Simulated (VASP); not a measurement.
# AcSi2 in VASP: a series of runs

The runs below take AcSi2 through single point, relaxation of shape and atoms at fixed volume, with PBEsol.

Program: VASP 6.6.1. These are calculated values, not measurements. Logs are shortened: lines on timing, memory, paths and dates and some standing lists are left out, and cuts for length are marked.

**1. The cell of the first run**

The structure is hexagonal, space group P6/mmm (No. 191). Conventional cell: a = 4.153 Å, b = 4.153 Å, c = 4.576 Å, α = 90.00°, β = 90.00°, γ = 120.00°. Ac (site symmetry 6/mmm) has 12 Si at 3.31 Å and 8 Ac at 4.15 to 4.58 Å within 4.6 Å. Si (site symmetry -6m2) has 3 Si at 2.40 Å and 6 Ac at 3.31 Å within 3.4 Å.

**2. Single point, PBEsol**

File INCAR:

```
ALGO = Normal
EDIFF = 1E-7
ENCUT = 520
GGA = PS
ISIF = 2
ISMEAR = 0
LASPH = True
LCHARG = True
LELF = True
LREAL = False
LVHAR = True
LWAVE = False
NBANDS = 16
NELM = 100
PREC = Accurate
SIGMA = 0.05
```

File KPOINTS:

```
k-points
0
Gamma
  8 8 8
```

File POSCAR:

```
AcSi2
1.0
    4.1530903360      0.0000000000      0.0000000000
   -2.0765451680      3.5966817352      0.0000000000
    0.0000000000      0.0000000000      4.5755069047
Ac Si
1 2
Direct
    0.0000000000      0.0000000000      0.0000000000
    0.3333333333      0.6666666667      0.5000000000
    0.6666666667      0.3333333333      0.5000000000
```

Potentials or basis: VASP PAW PBE potentials, release 64 (Ac, Si).

Command:

```
cat potpaw_PBE.64/Ac/POTCAR potpaw_PBE.64/Si/POTCAR > POTCAR
mpirun -np 1 vasp_std > vasp.out
```

OUTCAR:

```text
EDIFF = 1E-7
   ENCUT = 520
   GGA = PS
   ISIF = 2
   ISMEAR = 0
   LASPH = True
   LREAL = False
   NELM = 100
   PREC = Accurate

 ion  position               nearest neighbor table
   1  0.000  0.000  0.000-   2 3.31   3 3.31   2 3.31   3 3.31   3 3.31   3 3.31   2 3.31   2 3.31
                             3 3.31   3 3.31   2 3.31   2 3.31
   2  0.333  0.667  0.500-   3 2.40   3 2.40   3 2.40   1 3.31   1 3.31   1 3.31   1 3.31   1 3.31
                             1 3.31
   3  0.667  0.333  0.500-   2 2.40   2 2.40   2 2.40   1 3.31   1 3.31   1 3.31   1 3.31   1 3.31
                             1 3.31

  LATTYP: Found a hexagonal cell.
 ALAT       =     4.1530903360
 C/A-ratio  =     1.1017113847

  Lattice vectors:

 A1 = (   4.1530903360,   0.0000000000,   0.0000000000)
 A2 = (  -2.0765451680,   3.5966817352,   0.0000000000)
 A3 = (   0.0000000000,   0.0000000000,   4.5755069047)

Analysis of symmetry for initial positions (statically):
=====================================================================
 Subroutine PRICEL returns:
 Original cell was already a primitive cell.

 Routine SETGRP: Setting up the symmetry group for a
 hexagonal supercell.

 Subroutine GETGRP returns: Found 24 space group operations
 (whereof 24 operations were pure point group operations)
 out of a pool of 24 trial point group operations.

The static configuration has the point symmetry D_6h.

Analysis of symmetry for dynamics (positions and initial velocities):
=====================================================================
 Subroutine PRICEL returns:
 Original cell was already a primitive cell.

 Routine SETGRP: Setting up the symmetry group for a
 hexagonal supercell.

 Subroutine GETGRP returns: Found 24 space group operations
 (whereof 24 operations were pure point group operations)
 out of a pool of 24 trial point group operations.

The dynamic configuration has the point symmetry D_6h.

 Subroutine INISYM returns: Found 24 space group operations
 (whereof 24 operations are pure point group operations),
 and found     1 'primitive' translations

----------------------------------------------------------------------------------------

[... 86 lines left out ...]
   ISTART =      0    job   : 0-new  1-cont  2-samecut
   ICHARG =      2    charge: 1-file 2-atom 10-const
   ISPIN  =      1    spin polarized calculation?
   LNONCOLLINEAR =      F non collinear calculations
   LSORBIT =      F    spin-orbit coupling
   LASPH  =      T    aspherical Exc in radial PAW
   ENCUT  =  520.0 eV  38.22 Ry    6.18 a.u.   7.72  7.72  8.51*2*pi/ulx,y,z
   NELM   =    100;   NELMIN=  2; NELMDL= -5     # of ELM steps
   EDIFF  = 0.1E-06   stopping-criterion for ELM
   LREAL  =      F    real-space projection
   EDIFFG = 0.1E-05   stopping-criterion for IOM
   NSW    =      0    number of steps for IOM
   IBRION =     -1    ionic relax: 0-MD 1-quasi-New 2-CG
   NFREE  =      0    steps in history (QN), initial steepest desc. (CG)
   ISIF   =      2    stress and relaxation
   ISYM   =      2    0-nonsym 1-usesym 2-fastsym
   POTIM  = 0.5000    time-step for ionic-motion
   TEBEG  =    0.0;   TEEND  =   0.0 temperature during run
   PSTRESS=    0.0 pullay stress
   NELECT =      19.0000    total number of electrons
   NUPDOWN=      -1.0000    fix difference up-down
   EMIN   =  10.00;   EMAX   =-10.00  energy-range for DOS
[... 5 lines left out ...]
     AMIX     =   0.40;   BMIX     =  1.00
     AMIX_MAG =   1.60;   BMIX_MAG =  1.00
  volume/ion in A,a.u.               =      22.78       153.74
  Fermi-wavevector in a.u.,A,eV,Ry     =   1.068452  2.019082 15.532281  1.141590
  Thomas-Fermi vector in A             =   2.204101
   LORBIT       =      0    0 simple, 1 ext, 2 COOP (PROOUT), +10 PAW based schemes
   GGA     = PS    functional components
   LHFCALC =     F    Hartree Fock is set to
   AEXX    =    0.0000 exact exchange contribution
   IVDW    =     0    specifies the selected vdW correction
   LEPSILON=     F    determine dielectric tensor
   LRPA    =     F    only Hartree local field effects (RPA)
 non-spin polarized calculation
 Gauss-broadening in eV      SIGMA  =   0.05
  energy-cutoff  :      520.00
  volume of cell :       68.35
 maximum number of plane-waves:      1871
 NGX is ok and might be reduce to    32
   NGX = 15   NGY = 15   NGZ = 17

 number of electron      18.9999999 magnetization

 Free energy of the ion-electron system (eV)
  ---------------------------------------------------
  ext. energy  EPLUGINS =         0.00000000
  ---------------------------------------------------
  free energy    TOTEN  =       -17.78397177 eV

  energy without entropy =      -17.78068781  energy(sigma->0) =      -17.78232979

 E-fermi :   8.1363     XC(G=0): -10.5486

 val. band max:        8.1155840961   @ k =   0.5000   0.0000   0.0000
 cond. band min:       8.1540339338   @ k =   0.3750   0.1250   0.3750
 fundamental gap:      0.0384498377
 Fermi energy:         8.1363269030

 k-point     1 :       0.0000    0.0000    0.0000
  band No.  band energies     occupation
      1     -26.7834      2.00000
      2      -6.7920      2.00000
      3      -6.3047      2.00000
      4      -6.3047      2.00000
      5      -3.3376      2.00000
      6       5.1620      2.00000
[... 433 lines left out ...]
      3      -6.8505      2.00000
      4      -6.4596      2.00000
      5      -1.4599      2.00000
      6       1.0559      2.00000
[... 8 lines left out ...]
     15      12.7981      0.00000
     16      12.9001      0.00000

 [... further k-points ...]

------------------------ aborting loop because EDIFF is reached ----------------------------------------

  FORCE on cell =-STRESS in cart. coord.  units (eV):
  Direction    XX          YY          ZZ          XY          YZ          ZX
  --------------------------------------------------------------------------------------
  -------------------------------------------------------------------------------------
  Total        0.0485141      0.0485141     -0.0389677      0.0000000     -0.0000000     -0.0000000
  in kB        1.1372769      1.1372769     -0.9134876      0.0000000     -0.0000000     -0.0000000
  external PRESSURE =       0.4536887 kB  Pullay stress =       0.0000000 kB

 VOLUME and BASIS-vectors are now :
 -----------------------------------------------------------------------------
  energy-cutoff  :      520.00
  volume of cell :       68.35
      direct lattice vectors                 reciprocal lattice vectors
     4.153090336  0.000000000  0.000000000     0.240784553  0.139017026  0.000000000
    -2.076545168  3.596681735  0.000000000     0.000000000  0.278034053  0.000000000
     0.000000000  0.000000000  4.575506905     0.000000000  0.000000000  0.218555019

 POSITION                                       TOTAL-FORCE (eV/Angst)
 -----------------------------------------------------------------------------------
      0.00000      0.00000      0.00000        -0.000000      0.000000      0.000000
     -0.00000      2.39779      2.28775        -0.000000      0.000000      0.000000
      2.07655      1.19889      2.28775         0.000000     -0.000000      0.000000
 -----------------------------------------------------------------------------------
    total drift:                                0.000000     -0.000000      0.000000

  FREE ENERGIE OF THE ION-ELECTRON SYSTEM (eV)
  ---------------------------------------------------
  free  energy   TOTEN  =       -17.7839717731 eV

  energy  without entropy=      -17.7806878051  energy(sigma->0) =      -17.78232979
```

Run time: 26 s. Hardware: 1 thread of Intel Xeon 6975P-C (Granite Rapids), shared host; peak memory 0.22 GiB.

What came out:

```
Free energy            : -17.7840 eV
Pressure               : 0.0 GPa
Band gap on the k mesh : zero (an odd number of electrons rules out a gap without spin polarisation)
```

Caveat: the PAW data sets were made with another functional, which shifts forces and pressure a little; spin-orbit coupling is left out, which moves the levels of the heavy elements; an odd number of electrons without spin polarisation forces a metal; a magnetic or distorted state may lie lower.

**3. Single point, PBEsol**

This run uses another cell than the first one, of 22.73 Å³/atom.

File INCAR:

```
ALGO     = Normal         # electronic algorithm
EDIFF    = 1E-7           # SCF threshold, eV
ENCUT    = 520            # plane-wave cutoff, eV
GGA      = PS             # functional
ISIF     = 2              # what is computed and relaxed
ISMEAR   = 0              # smearing method
LASPH    = T              # aspherical terms in the spheres
LCHARG   = F              # write CHGCAR
LREAL    = F              # projectors in reciprocal space
LWAVE    = F              # write WAVECAR
NBANDS   = 16             # bands
NELM     = 100            # most SCF steps
PREC     = Accurate       # precision mode
SIGMA    = 0.05           # smearing width, eV
```

KPOINTS is that of step 2.

File POSCAR:

```
AcSi2
1.0
    4.1497793650      0.0000000000      0.0000000000
   -2.0748896825      3.5938143502      0.0000000000
    0.0000000000      0.0000000000      4.5718591703
Ac Si
1 2
Direct
    0.0000000000      0.0000000000      0.0000000000
    0.3333333333      0.6666666667      0.5000000000
    0.6666666667      0.3333333333      0.5000000000
```

Potentials or basis: VASP PAW PBE potentials, release 64 (Ac, Si).

Command:

```
cat potpaw_PBE.64/Ac/POTCAR potpaw_PBE.64/Si/POTCAR > POTCAR
mpirun -np 1 vasp_std > vasp.out
```

OUTCAR:

```text
EDIFF = 1E-7
   ENCUT = 520
   GGA = PS
   ISIF = 2
   ISMEAR = 0
   LASPH = T
   LREAL = F
   NELM = 100
   PREC = Accurate

 ion  position               nearest neighbor table
   1  0.000  0.000  0.000-   2 3.31   3 3.31   2 3.31   3 3.31   3 3.31   3 3.31   2 3.31   2 3.31
                             3 3.31   3 3.31   2 3.31   2 3.31
   2  0.333  0.667  0.500-   3 2.40   3 2.40   3 2.40   1 3.31   1 3.31   1 3.31   1 3.31   1 3.31
                             1 3.31
   3  0.667  0.333  0.500-   2 2.40   2 2.40   2 2.40   1 3.31   1 3.31   1 3.31   1 3.31   1 3.31
                             1 3.31

  LATTYP: Found a hexagonal cell.
 ALAT       =     4.1497793650
 C/A-ratio  =     1.1017113847

  Lattice vectors:

 A1 = (   4.1497793650,   0.0000000000,   0.0000000000)
 A2 = (  -2.0748896825,   3.5938143502,   0.0000000000)
 A3 = (   0.0000000000,   0.0000000000,   4.5718591703)

Analysis of symmetry for initial positions (statically):
=====================================================================
 Subroutine PRICEL returns:
 Original cell was already a primitive cell.
[... 172 lines left out ...]

 E-fermi :   8.1599     XC(G=0): -10.5588

 val. band max:        8.1387594981   @ k =   0.5000   0.0000   0.0000
 cond. band min:       8.1791459075   @ k =   0.3750   0.1250   0.3750
 fundamental gap:      0.0403864093
 Fermi energy:         8.1598613504

 k-point     1 :       0.0000    0.0000    0.0000
  band No.  band energies     occupation
      1     -26.7518      2.00000
      2      -6.7646      2.00000
      3      -6.2728      2.00000
      4      -6.2728      2.00000
      5      -3.3265      2.00000
      6       5.1802      2.00000
[... 433 lines left out ...]
      3      -6.8239      2.00000
      4      -6.4289      2.00000
      5      -1.4421      2.00000
      6       1.0738      2.00000
[... 8 lines left out ...]
     15      12.8320      0.00000
     16      12.9311      0.00000

 [... further k-points ...]

------------------------ aborting loop because EDIFF is reached ----------------------------------------

  FORCE on cell =-STRESS in cart. coord.  units (eV):
  Direction    XX          YY          ZZ          XY          YZ          ZX
  --------------------------------------------------------------------------------------
  -------------------------------------------------------------------------------------
  Total        0.1288501      0.1288501      0.0465318      0.0000000      0.0000000      0.0000000
  in kB        3.0277622      3.0277622      1.0934201      0.0000000      0.0000000      0.0000000
  external PRESSURE =       2.3829815 kB  Pullay stress =       0.0000000 kB

 VOLUME and BASIS-vectors are now :
 -----------------------------------------------------------------------------
  energy-cutoff  :      520.00
  volume of cell :       68.18
      direct lattice vectors                 reciprocal lattice vectors
     4.149779365  0.000000000  0.000000000     0.240976667  0.139127944  0.000000000
    -2.074889682  3.593814350  0.000000000     0.000000000  0.278255887  0.000000000
     0.000000000  0.000000000  4.571859170     0.000000000  0.000000000  0.218729397

 POSITION                                       TOTAL-FORCE (eV/Angst)
 -----------------------------------------------------------------------------------
      0.00000      0.00000      0.00000        -0.000000      0.000000      0.000000
     -0.00000      2.39588      2.28593         0.000000     -0.000000      0.000000
      2.07489      1.19794      2.28593        -0.000000      0.000000      0.000000
 -----------------------------------------------------------------------------------
    total drift:                                0.000000     -0.000000      0.000000

  FREE ENERGIE OF THE ION-ELECTRON SYSTEM (eV)
  ---------------------------------------------------
  free  energy   TOTEN  =       -17.7838230156 eV

  energy  without entropy=      -17.7805822697  energy(sigma->0) =      -17.78220264
```

OSZICAR:

```text
N       E                     dE             d eps       ncg     rms          rms(c)
DAV:   1     0.123126257937E+03    0.12313E+03   -0.71364E+03  1600   0.102E+03
DAV:   2    -0.316208488111E+01   -0.12629E+03   -0.12248E+03  1736   0.239E+02
DAV:   3    -0.171615356730E+02   -0.13999E+02   -0.13646E+02  2408   0.768E+01
DAV:   4    -0.179532323727E+02   -0.79170E+00   -0.79018E+00  2928   0.187E+01
DAV:   5    -0.179599216751E+02   -0.66893E-02   -0.66887E-02  2384   0.143E+00    0.152E+01
DAV:   6    -0.178240483259E+02    0.13587E+00   -0.21760E-01  2232   0.216E+00    0.950E+00
DAV:   7    -0.177880051042E+02    0.36043E-01   -0.20305E-01  2728   0.236E+00    0.693E-01
DAV:   8    -0.177837152207E+02    0.42899E-02   -0.37067E-02  2264   0.100E+00    0.263E-01
DAV:   9    -0.177838065178E+02   -0.91297E-04   -0.25821E-03  2376   0.353E-01    0.107E-01
DAV:  10    -0.177838239082E+02   -0.17390E-04   -0.16040E-04  2800   0.836E-02    0.454E-02
DAV:  11    -0.177838238115E+02    0.96763E-07   -0.55302E-06  2392   0.162E-02    0.181E-02
DAV:  12    -0.177838230632E+02    0.74824E-06   -0.13282E-06  2560   0.675E-03    0.276E-03
DAV:  13    -0.177838230156E+02    0.47612E-07   -0.13120E-07  1920   0.224E-03
   1 F= -.17783823E+02 E0= -.17782203E+02  d E =-.324075E-02
```

Run time: 25 s. Hardware: 1 thread of Intel Xeon 6975P-C (Granite Rapids), shared host; peak memory 0.23 GiB.

What came out:

```yaml
Free_energy: -17.7838 eV
Pressure: 0.2 GPa
Band_gap_on_the_k_mesh: zero (an odd number of electrons rules out a gap without spin polarisation)
```

Stress tensor (GPa, compression positive):
```
0.30 0.00 0.00
0.00 0.30 0.00
0.00 0.00 0.11
```

Caveat: the PAW data sets were made with another functional, which shifts forces and pressure a little; spin-orbit coupling is left out, which moves the levels of the heavy elements; an odd number of electrons without spin polarisation forces a metal; a magnetic or distorted state may lie lower.

[end of part 1 of 2]

The gap in the log of VASP goes by the Fermi energy; the results here count the filled bands.